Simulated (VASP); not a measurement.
# SbP5 (P6/mmm) in VASP: notebook

Runs on SbP5. Level: PBE. Tasks: single point, relaxation of cell and atoms.

All numbers are computed with VASP 6.6.1; they aren't measurements. Logs are shortened: lines on timing, memory, paths and dates and some standing lists are left out, and cuts for length are marked.

### 1 The cell of the first run

It takes space group P6/mmm (No. 191, hexagonal). Conventional cell: a = 5.040 Å, b = 5.040 Å, c = 4.690 Å, α = 90.00°, β = 90.00°, γ = 120.00°. Within 3.8 Å of Sb (site symmetry 6/mmm) lie 18 P at 2.91 to 3.44 Å. P (site symmetry mmm) has 8 P at 2.52 to 2.76 Å within 3.3 Å. Within 3.6 Å of P (site symmetry -6m2) lie 9 P at 2.76 to 2.91 Å and 3 Sb at 2.91 Å.

The cell was generated, and may not be a known phase.

### 2 Single point, PBE

INCAR

```
SYSTEM = SbP5
  ALGO = Normal
  EDIFF = 1E-6
  ENCUT = 520
  GGA = PE
  ISIF = 2
  ISMEAR = 0
  LASPH = .True.
  LCHARG = .True.
  LELF = .True.
  LREAL = .False.
  LVHAR = .True.
  LWAVE = .False.
  NBANDS = 24
  NELM = 60
  PREC = Accurate
  SIGMA = 0.1
```

KPOINTS

```
k-points
0
Gamma
  12 12 8
  0 0 0
```

POSCAR

```
SbP5
1.0
    5.0401956020      0.0000000000      0.0000000000
   -2.5200978010      4.3649374314      0.0000000000
    0.0000000000      0.0000000000      4.6896550140
Sb P
1 5
Direct
    0.0000000000      0.0000000000      0.0000000000
    0.5000000000      0.0000000000      0.5000000000
    0.5000000000      0.5000000000      0.5000000000
    0.0000000000      0.5000000000      0.5000000000
    0.3333333333      0.6666666667      0.0000000000
    0.6666666667      0.3333333333      0.0000000000
```

Potentials or basis: VASP PAW PBE potentials, release 64 (Sb, P).

The run is started by

```bash
cat potpaw_PBE.64/Sb/POTCAR potpaw_PBE.64/P/POTCAR > POTCAR
mpirun -np 1 vasp_std > vasp.out
```

OUTCAR:

```text
SYSTEM = SbP5
   EDIFF = 1E-6
   ENCUT = 520
   GGA = PE
   ISIF = 2
   ISMEAR = 0
   LASPH = .True.
   LREAL = .False.
   NELM = 60
   PREC = Accurate

 ion  position               nearest neighbor table
   1  0.000  0.000  0.000-   5 2.91   6 2.91   6 2.91   5 2.91   6 2.91   5 2.91
   2  0.500  0.000  0.500-   3 2.52   4 2.52   3 2.52   4 2.52   5 2.76   6 2.76   5 2.76   6 2.76

   3  0.500  0.500  0.500-   4 2.52   4 2.52   2 2.52   2 2.52   5 2.76   6 2.76   5 2.76   6 2.76

   4  0.000  0.500  0.500-   3 2.52   3 2.52   2 2.52   2 2.52   5 2.76   6 2.76   5 2.76   6 2.76

   5  0.333  0.667  0.000-   4 2.76   4 2.76   2 2.76   2 2.76   3 2.76   3 2.76   1 2.91   6 2.91
                             6 2.91   1 2.91   1 2.91   6 2.91
   6  0.667  0.333  0.000-   4 2.76   4 2.76   2 2.76   2 2.76   3 2.76   3 2.76   5 2.91   1 2.91
                             5 2.91   1 2.91   1 2.91   5 2.91

  LATTYP: Found a hexagonal cell.
 ALAT       =     5.0401956020
 C/A-ratio  =     0.9304509952

  Lattice vectors:

 A1 = (   5.0401956020,   0.0000000000,   0.0000000000)
 A2 = (  -2.5200978010,   4.3649374314,   0.0000000000)
 A3 = (   0.0000000000,   0.0000000000,   4.6896550140)

Analysis of symmetry for initial positions (statically):
=====================================================================
 Subroutine PRICEL returns:
 Original cell was already a primitive cell.

 Routine SETGRP: Setting up the symmetry group for a
 hexagonal supercell.

 Subroutine GETGRP returns: Found 24 space group operations
 (whereof 24 operations were pure point group operations)
 out of a pool of 24 trial point group operations.

The static configuration has the point symmetry D_6h.

Analysis of symmetry for dynamics (positions and initial velocities):
=====================================================================
 Subroutine PRICEL returns:
 Original cell was already a primitive cell.

 Routine SETGRP: Setting up the symmetry group for a
 hexagonal supercell.

 Subroutine GETGRP returns: Found 24 space group operations
 (whereof 24 operations were pure point group operations)
 out of a pool of 24 trial point group operations.

The dynamic configuration has the point symmetry D_6h.

 Subroutine INISYM returns: Found 24 space group operations
 (whereof 24 operations are pure point group operations),
 and found     1 'primitive' translations

----------------------------------------------------------------------------------------

                                     Primitive cell

  volume of cell :     103.1731

  direct lattice vectors                    reciprocal lattice vectors
     5.040195602  0.000000000  0.000000000     0.198404998  0.114549179  0.000000000
    -2.520097801  4.364937431  0.000000000     0.000000000  0.229098358  0.000000000
     0.000000000  0.000000000  4.689655014     0.000000000  0.000000000  0.213235301

  length of vectors
     5.040195602  5.040195602  4.689655014     0.229098358  0.229098358  0.213235301

  position of ions in fractional coordinates (direct lattice)
     0.000000000  0.000000000  0.000000000
     0.500000000  0.000000000  0.500000000
     0.500000000  0.500000000  0.500000000
     0.000000000  0.500000000  0.500000000
     0.333333333  0.666666667  0.000000000
     0.666666667  0.333333333  0.000000000

  ion indices of the primitive-cell ions
   primitive index   ion index
                 1           1
                 2           2
                 3           3
                 4           4
                 5           5
                 6           6

----------------------------------------------------------------------------------------

 KPOINTS: k-points

Automatic generation of k-mesh.
 Grid dimensions read from file:
 generate k-points for:   12   12    8

 Generating k-lattice:

  Cartesian coordinates                     Fractional coordinates (reciprocal lattice)
     0.016533750  0.009545765  0.000000000     0.083333333 -0.000000000  0.000000000
     0.000000000  0.019091530  0.000000000     0.000000000  0.083333333  0.000000000
     0.000000000  0.000000000  0.026654413     0.000000000  0.000000000  0.125000000

  Length of vectors
     0.019091530  0.019091530  0.026654413

  Shift w.r.t. Gamma in fractional coordinates (k-lattice)
     0.000000000  0.000000000  0.000000000

 Subroutine IBZKPT returns following result:
 ===========================================

 Found     95 irreducible k-points:

 Following reciprocal coordinates:
            Coordinates               Weight
  0.000000  0.000000  0.000000      1.000000
  0.083333  0.000000  0.000000      6.000000
  0.166667  0.000000  0.000000      6.000000
  0.250000  0.000000  0.000000      6.000000
  0.333333  0.000000  0.000000      6.000000
  0.416667 -0.000000  0.000000      6.000000
[... 16 lines left out ...]
  0.250000  0.000000  0.125000     12.000000
  0.333333  0.000000  0.125000     12.000000
 [... further k-points ...]
   k-points           NKPTS =     95   k-points in BZ     NKDIM =     95   number of bands    NBANDS=     24
   number of dos      NEDOS =    301   number of ions     NIONS =      6
   total plane-waves  NPLWV =  57600
   dimension x,y,z NGX =    40 NGY =   40 NGZ =   36
   dimension x,y,z NGXF=    80 NGYF=   80 NGZF=   72
   ions per type =               1   5
   NGX,Y,Z   is equivalent  to a cutoff of  13.19, 13.19, 12.76 a.u.
   NGXF,Y,Z  is equivalent  to a cutoff of  26.39, 26.39, 25.52 a.u.
 SYSTEM =  SbP5
   PREC   = accura    normal or accurate (medium, high low for compatibility)
   ISTART =      0    job   : 0-new  1-cont  2-samecut
   ICHARG =      2    charge: 1-file 2-atom 10-const
   ISPIN  =      1    spin polarized calculation?
   LNONCOLLINEAR =      F non collinear calculations
   LSORBIT =      F    spin-orbit coupling
   LASPH  =      T    aspherical Exc in radial PAW
   ENCUT  =  520.0 eV  38.22 Ry    6.18 a.u.   9.37  9.37  8.72*2*pi/ulx,y,z
   NELM   =     60;   NELMIN=  2; NELMDL= -5     # of ELM steps
   EDIFF  = 0.1E-05   stopping-criterion for ELM
   LREAL  =      F    real-space projection
   EDIFFG = 0.1E-04   stopping-criterion for IOM
   NSW    =      0    number of steps for IOM
   IBRION =     -1    ionic relax: 0-MD 1-quasi-New 2-CG
   NFREE  =      0    steps in history (QN), initial steepest desc. (CG)
   ISIF   =      2    stress and relaxation
   ISYM   =      2    0-nonsym 1-usesym 2-fastsym
   POTIM  = 0.5000    time-step for ionic-motion
   TEBEG  =    0.0;   TEEND  =   0.0 temperature during run
   PSTRESS=    0.0 pullay stress
   NELECT =      30.0000    total number of electrons
   NUPDOWN=      -1.0000    fix difference up-down
   EMIN   =  10.00;   EMAX   =-10.00  energy-range for DOS
   EFERMI =   0.00;   METHOD = LEGACY
   ISMEAR =     0;   SIGMA  =   0.10  broadening in eV -4-tet -1-fermi 0-gaus
   EFERMI_NEDOS =   21; number of points for ismear=-14 and -15
   IALGO  =     38    algorithm
   IMIX   =      4    mixing-type and parameters
     AMIX     =   0.40;   BMIX     =  1.00
     AMIX_MAG =   1.60;   BMIX_MAG =  1.00
  volume/ion in A,a.u.               =      17.20       116.04
  Fermi-wavevector in a.u.,A,eV,Ry     =   1.084576  2.049551 16.004589  1.176304
  Thomas-Fermi vector in A             =   2.220669
   LORBIT       =      0    0 simple, 1 ext, 2 COOP (PROOUT), +10 PAW based schemes
   GGA     = PE    functional components
   LHFCALC =     F    Hartree Fock is set to
   AEXX    =    0.0000 exact exchange contribution
   IVDW    =     0    specifies the selected vdW correction
   LEPSILON=     F    determine dielectric tensor
   LRPA    =     F    only Hartree local field effects (RPA)
 non-spin polarized calculation
 Gauss-broadening in eV      SIGMA  =   0.10
  energy-cutoff  :      520.00
  volume of cell :      103.17
 maximum number of plane-waves:      2801
 NGX is ok and might be reduce to    40

 number of electron      30.0000004 magnetization

 Free energy of the ion-electron system (eV)
  ---------------------------------------------------
  ext. energy  EPLUGINS =         0.00000000
  ---------------------------------------------------
  free energy    TOTEN  =       -26.69318617 eV

  energy without entropy =      -26.67758682  energy(sigma->0) =      -26.68538649

 E-fermi :   8.8805     XC(G=0): -10.9357

 val. band max:        8.8773232400   @ k =   0.3333   0.1667   0.2500
 cond. band min:       8.8934753029   @ k =   0.4167  -0.0000   0.0000
 fundamental gap:      0.0161520629
 Fermi energy:         8.8805040066

 k-point     1 :       0.0000    0.0000    0.0000
  band No.  band energies     occupation
      1      -6.6985      2.00000
      2      -1.7420      2.00000
      3      -1.1407      2.00000
      4       0.0819      2.00000
      5       0.0819      2.00000
      6       1.3863      2.00000
[... 16 lines left out ...]
     23      13.5386      0.00000
     24      13.9438      0.00000

 k-point     2 :       0.0833    0.0000    0.0000
  band No.  band energies     occupation
      1      -6.6519      2.00000
      2      -1.7044      2.00000
      3      -1.5064      2.00000
      4       0.0139      2.00000
      5       0.3654      2.00000
      6       1.4311      2.00000
[... 16 lines left out ...]
     23      13.2761      0.00000
     24      13.7589      0.00000

 k-point     3 :       0.1667    0.0000    0.0000
  band No.  band energies     occupation
      1      -6.5132      2.00000
      2      -2.1828      2.00000
      3      -1.5837      2.00000
      4      -0.1499      2.00000
      5       0.5330      2.00000
      6       1.2970      2.00000
[... 16 lines left out ...]
     23      13.6777      0.00000
     24      14.0578      0.00000
[... 514 lines left out ...]
 k-point    23 :       0.2500    0.0000    0.1250
  band No.  band energies     occupation
      1      -6.1914      2.00000
      2      -2.8039      2.00000
      3      -1.8848      2.00000
      4      -0.2669      2.00000
      5       0.2041      2.00000
      6       1.0517      2.00000
[... 16 lines left out ...]
     23      13.7315      0.00000
     24      14.3128      0.00000

 k-point    24 :       0.3333    0.0000    0.1250
  band No.  band energies     occupation
      1      -5.8884      2.00000
      2      -3.4752      2.00000
      3      -1.5981      2.00000
      4      -0.4246      2.00000
      5      -0.1487      2.00000
      6       0.6880      2.00000
[... 16 lines left out ...]
     23      13.7772      0.00000
     24      14.6826      0.00000

 [... further k-points ...]
[... 5 lines left out ...]
  --------------------------------------------------------------------------------------
  -------------------------------------------------------------------------------------
  Total       -0.1584870     -0.1584870     -0.1244467     -0.0000000     -0.0000000     -0.0000000
  in kB       -2.4611486     -2.4611486     -1.9325368     -0.0000000     -0.0000000     -0.0000000
  external PRESSURE =      -2.2849447 kB  Pullay stress =       0.0000000 kB

 VOLUME and BASIS-vectors are now :
 -----------------------------------------------------------------------------
  energy-cutoff  :      520.00
  volume of cell :      103.17
      direct lattice vectors                 reciprocal lattice vectors
     5.040195602  0.000000000  0.000000000     0.198404998  0.114549179  0.000000000
    -2.520097801  4.364937431  0.000000000     0.000000000  0.229098358  0.000000000
     0.000000000  0.000000000  4.689655014     0.000000000  0.000000000  0.213235301

 POSITION                                       TOTAL-FORCE (eV/Angst)
 -----------------------------------------------------------------------------------
      0.00000      0.00000      0.00000        -0.000000      0.000000      0.000000
      2.52010      0.00000      2.34483         0.000000      0.000000      0.000000
      1.26005      2.18247      2.34483        -0.000000      0.000000      0.000000
     -1.26005      2.18247      2.34483        -0.000000      0.000000      0.000000
     -0.00000      2.90996      0.00000        -0.000000      0.000000      0.000000
      2.52010      1.45498      0.00000         0.000000     -0.000000      0.000000
 -----------------------------------------------------------------------------------
    total drift:                               -0.000000     -0.000000     -0.000000

  FREE ENERGIE OF THE ION-ELECTRON SYSTEM (eV)
  ---------------------------------------------------
  free  energy   TOTEN  =       -26.6931861659 eV

  energy  without entropy=      -26.6775868221  energy(sigma->0) =      -26.68538649
```

It took 96 s on 1 thread of Intel Xeon 6975P-C (Granite Rapids), shared host; peak memory 0.34 GiB.

What came out:

* Free energy: -26.6932 eV
* Pressure: -0.2 GPa
* Band gap on the k mesh: zero (bands 15 and 16 overlap by 2.24 eV)

Caveat: spin-orbit coupling is left out, which moves the levels of the heavy elements.

(Part 1 of 2 ends here.)

The gap in the log of VASP goes by the Fermi energy; the results here count the filled bands.